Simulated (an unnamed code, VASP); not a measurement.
Cs3V in VASP and in the unnamed code

INCAR

```
PREC = Accurate
ENCUT = 520
EDIFF = 1E-6
ISMEAR = 0
SIGMA = 0.1
LREAL = False
LASPH = True
NELM = 150
ALGO = Normal
ISIF = 2
LWAVE = False
LCHARG = False
ISPIN = 2
MAGMOM = 0 0 0 2
LORBIT = 11
LMAXMIX = 4
GGA = PE
NBANDS = 32
```

The input KPOINTS:

```
regular mesh
0
Gamma
  4 4 4
```

File POSCAR:

```
Cs3V
1.0
    5.2643320728      0.0000000000      0.0000000000
    0.0000000000      5.2643320728      0.0000000000
    0.0000000000      0.0000000000      5.2643320728
Cs V
3 1
Direct
    0.0000000000      0.5000000000      0.5000000000
    0.5000000000      0.0000000000      0.5000000000
    0.5000000000      0.5000000000      0.0000000000
    0.0000000000      0.0000000000      0.0000000000
```

Input for the unnamed code:

```yaml
crystal:
  lattice:
    - [5.2643320728, 0.0, 0.0]
    - [0.0, 5.2643320728, 0.0]
    - [0.0, 0.0, 5.2643320728]
  atoms:
    - { symbol: Cs, position: [0.0, 0.5, 0.5] }
    - { symbol: Cs, position: [0.5, 0.0, 0.5] }
    - { symbol: Cs, position: [0.5, 0.5, 0.0] }
    - { symbol: V, position: [0.0, 0.0, 0.0], spin: 2.0 }
basis:
  ecutwfc: 420
kpoints:
  mp_grid: { grid: [4, 4, 4] }
hamiltonian:
  xc: pbe
scf:
  occupations: { method: gaussian, width: 0.1 }
  lower_state_search: "off"
output:
  forces: true
  stress: true
  eigenvalues: true
  populations: true
magnetization:
  spin_polarized: true
```

Alike in both runs: task single point; functional PBE; k mesh 4 × 4 × 4; occupations gaussian, width 0.1 eV; collinear spin.

```csv
,VASP,unnamed code
version,VASP 6.6.1,unnamed code
potentials or method,"VASP PAW PBE potentials, release 64 (Cs_sv, V_sv)","scalar-relativistic, plane waves, PAW"
plane-wave cutoff (eV),520,420
valence electrons in the cell,40,40
```

VASP gave:

- gap on the k mesh at the Fermi level (eV): none
- pressure (GPa): 6.2
- net moment per atom (μB): 1.25
- size of the moment on the site where the two differ most (μB): 3.22

Question: Which values does the unnamed code return?

Answer: gap on the k mesh at the Fermi level (eV): none; pressure (GPa): 6.0; net moment per atom (μB): 1.25; size of the moment on the site where the two differ most (μB): 3.82.

Site moments also hang on the region over which each program counts them. A gap of «none» marks a metal or a gap that the smearing closes.

Neither program's run includes spin-orbit coupling.

Cost of the runs:

- unnamed code: 7.9 s of wall time on 1 thread of an Intel Xeon Platinum 8488C (Sapphire Rapids), started by `dft run input.yaml --threads 1 --pin off --max-ram 2560MiB --backend cpu --events-out ev --progress --plain --runs-dir out`.

Each run was timed once on a shared host, so it is rough. A run may also have computed things that aren't shown. The unnamed code was a development build. These times show the scale of the cost.
